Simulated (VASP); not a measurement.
Runs of VASP 6.6.1 on CdF2. It takes space group Fm-3m (No. 225, cubic). The conventional cell has a = 5.388 Å, b = 5.388 Å, c = 5.388 Å, α = 90.00°, β = 90.00°, γ = 90.00°. Cd (site symmetry m-3m) has 8 F at 2.33 Å within 3.1 Å. F (site symmetry -43m) has 4 Cd at 2.33 Å and 6 F at 2.69 Å within 3.1 Å. 

```tsv
task	k mesh	cutoff (eV)	smearing	gap on the mesh (eV)	pressure (GPa)
single point	3 × 3 × 3	600	tetrahedron	(a)	6.1
single point	2 × 2 × 2, shifted	600	gaussian 0.1 eV	3.83	6.2
single point	2 × 2 × 2	600	gaussian 0.1 eV	3.12	6.5
electric field gradients	2 × 2 × 2	520	gaussian 0.1 eV	3.12	6.6
single point	4 × 4 × 4	600	gaussian 0.01 eV	(b)	6.0
```

Alike in all rows: level PBE; potentials or basis VASP PAW PBE potentials, release 64 (Cd, F); no spin polarisation; cell as given.

Estimate the missing entries.

(a) 3.27; (b) 3.07.

Caveats: all runs use coarse meshes; an odd mesh through Γ misses points on the zone boundary, where band edges can lie (at least some runs); a shifted mesh leaves out Γ, where band edges can lie (at least some runs).

A k mesh can miss the band edges, and the runs leave out spin-orbit coupling on Cd.

Run times: 5 timed runs behind this (inputs of 3 atoms) needed 7.5 to 96 s of wall time each (median 11 s), on one MPI rank of AMD EPYC 7R43 (Zen 3). Launch command: `mpirun -np 1 vasp_std > vasp.out`. The hosts were shared, so the times are rough.
